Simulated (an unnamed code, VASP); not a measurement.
# MgO: VASP beside the unnamed code

File POSCAR:

```
MgO
1.0
    3.2882172536      0.0000000000      0.0000000000
   -1.6441086268      2.8476796748      0.0000000000
    0.0000000000      0.0000000000      5.0343661375
Mg O
2 2
Direct
    0.3333333333      0.6666666667     -0.0098385294
    0.6666666667      0.3333333333      0.4901614706
    0.3333333333      0.6666666667      0.3848385294
    0.6666666667      0.3333333333      0.8848385294
```

File INCAR.step1:

```
  PREC = Accurate
  ENCUT = 660
  ISMEAR = 0
  SIGMA = 0.05
  LREAL = False
  LASPH = True
  NELM = 120
  NBANDS = 16
  GGA = PE
  ALGO = Normal
  EDIFF = 1E-5
  LWAVE = True
  LCHARG = False
  GGA_COMPAT = False
```

INCAR.step2

```
  PREC = Accurate
  ENCUT = 660
  EDIFF = 1E-6
  ISMEAR = 0
  SIGMA = 0.05
  LREAL = False
  LASPH = True
  NELM = 120
  ALGO = Normal
  ISIF = 2
  LWAVE = False
  LCHARG = True
  METAGGA = R2SCAN
  LMIXTAU = True
  LELF = True
  LVHAR = True
  NBANDS = 16
  ISTART = 1
  GGA_COMPAT = False
```

KPOINTS

```
regular mesh
0
Gamma
  6 6 4
```

Input for the unnamed code:

```yaml
crystal:
  lattice:
    - [3.2882172536, 0.0, 0.0]
    - [-1.6441086268, 2.8476796748, 0.0]
    - [0.0, 0.0, 5.0343661375]
  atoms:
    - { symbol: Mg, position: [0.3333333333, 0.6666666667, -0.0098385294] }
    - { symbol: Mg, position: [0.6666666667, 0.3333333333, 0.4901614706] }
    - { symbol: O, position: [0.3333333333, 0.6666666667, 0.3848385294] }
    - { symbol: O, position: [0.6666666667, 0.3333333333, 0.8848385294] }
kpoints:
  mp_grid: { grid: [6, 6, 4] }
hamiltonian:
  xc: r2scan
scf:
  occupations: { method: gaussian, width: 0.05 }
  n_extra_bands: 5
output:
  forces: true
  stress: true
  eigenvalues: true
```

Alike in both runs: task single point; functional r2SCAN; k mesh 6 × 6 × 4; occupations gaussian, width 0.05 eV; no spin polarisation.

```csv
,VASP,unnamed code
version,VASP 6.6.1,unnamed code
potentials or method,"VASP PAW PBE potentials, release 64 (Mg, O)",plane waves
plane-wave cutoff (eV),660,500
valence electrons in the cell,16,32
```

The unnamed code gave:

- gap on the k mesh at the Fermi level (eV): 4.22
- pressure (GPa): 0.0

Task: What did VASP give for the same quantities?

Result: gap on the k mesh at the Fermi level (eV): 4.21; pressure (GPa): -0.8.

VASP's potentials were made for PBE, not for r2SCAN. VASP's potentials hold 16 valence electrons a cell and the unnamed code's 32, so a difference there can come from the potentials and not from the codes.

Cost of the runs:

|  | VASP | unnamed code |
| --- | --- | --- |
| wall time | not given | 2.6 s |
| run on | 1 core | 4 threads |
| processor | Intel Xeon 8259CL | Arm Neoverse N1 |
| launch command | `mpirun -np 1 vasp_std > vasp.out` | `dft run input.yaml --threads 4 --pin off --max-ram 3686MiB --backend cpu --events-out ev --progress --plain --runs-dir out` |

Each run was timed once on a host shared with other jobs, which can slow it. A time includes anything else that the run computed. The unnamed code was a development build.
